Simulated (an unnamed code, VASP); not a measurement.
Mo3H in VASP and in the unnamed code

INCAR

```
  PREC = Accurate
  ENCUT = 520
  EDIFF = 1E-6
  ISMEAR = 0
  SIGMA = 0.1
  LREAL = False
  LASPH = True
  NELM = 150
  ALGO = Normal
  ISIF = 2
  LWAVE = False
  LCHARG = False
  ISPIN = 2
  MAGMOM = 0 1 1 1
  LORBIT = 11
  LMAXMIX = 4
  GGA = PE
  NBANDS = 34
```

File KPOINTS:

```
Automatic mesh
0
Gamma
  8 8 8
```

Contents of POSCAR:

```
Mo3H
1.0
   -1.5637786970      1.5637786970      5.1344407207
    1.5637786970     -1.5637786970      5.1344407207
    1.5637786970      1.5637786970     -5.1344407207
H Mo
1 3
Direct
    0.5000000000      0.5000000000      0.0000000000
    0.6805135108      0.6805135108      0.0000000000
    0.3194864892      0.3194864892      0.0000000000
    0.0000000000      0.0000000000      0.0000000000
```

Input for the unnamed code:

```yaml
crystal:
  lattice:
    - [-1.563778697, 1.563778697, 5.1344407207]
    - [1.563778697, -1.563778697, 5.1344407207]
    - [1.563778697, 1.563778697, -5.1344407207]
  atoms:
    - { symbol: H, position: [0.5, 0.5, 0.0] }
    - { symbol: Mo, position: [0.6805135108, 0.6805135108, 0.0], spin: 1.0 }
    - { symbol: Mo, position: [0.3194864892, 0.3194864892, 0.0], spin: 1.0 }
    - { symbol: Mo, position: [0.0, 0.0, 0.0], spin: 1.0 }
basis:
  ecutwfc: 420
kpoints:
  mp_grid: { grid: [8, 8, 8] }
hamiltonian:
  xc: pbe
scf:
  occupations: { method: gaussian, width: 0.1 }
  lower_state_search: "off"
output:
  forces: true
  stress: true
  eigenvalues: true
  populations: true
magnetization:
  spin_polarized: true
```

Alike in both runs: task single point; functional PBE; k mesh 8 × 8 × 8; occupations gaussian, width 0.1 eV; collinear spin.

```csv
,VASP,unnamed code
version,VASP 6.6.1,unnamed code
potentials or method,"VASP PAW PBE potentials, release 64 (H, Mo_sv)","scalar-relativistic, plane waves, PAW"
plane-wave cutoff (eV),520,420
valence electrons in the cell,43,43
```

VASP gave:

- gap on the k mesh at the Fermi level (eV): none
- pressure (GPa): 0.3
- traceless stress, the component that is largest in VASP (GPa): 0.14
- rms of the force components (eV/Å): 0.007
- net moment per atom (μB): 0.00

Q: Which values does the unnamed code return?

A: gap on the k mesh at the Fermi level (eV): none; pressure (GPa): -0.1; traceless stress, the component that is largest in VASP (GPa): 0.15; rms of the force components (eV/Å): 0.002; net moment per atom (μB): 0.00.

Atom by atom the forces differ by 0.005 eV/Å (rms over components). A gap of «none» marks a metal or a gap that the smearing closes. With one functional, cell and mesh, what is left measures potentials, basis and numerics. The unnamed code's warnings: seeded moment not kept.

Cost of the runs:

- unnamed code: 13 s of wall time on 1 thread of an Arm Neoverse V2, started by `dft run input.yaml --threads 1 --pin off --max-ram 2560MiB --backend cpu --events-out ev --progress --plain --runs-dir out`.

Each run was timed once on a shared host, so it is rough. A run may also have computed things that aren't shown. The unnamed code was a development build.
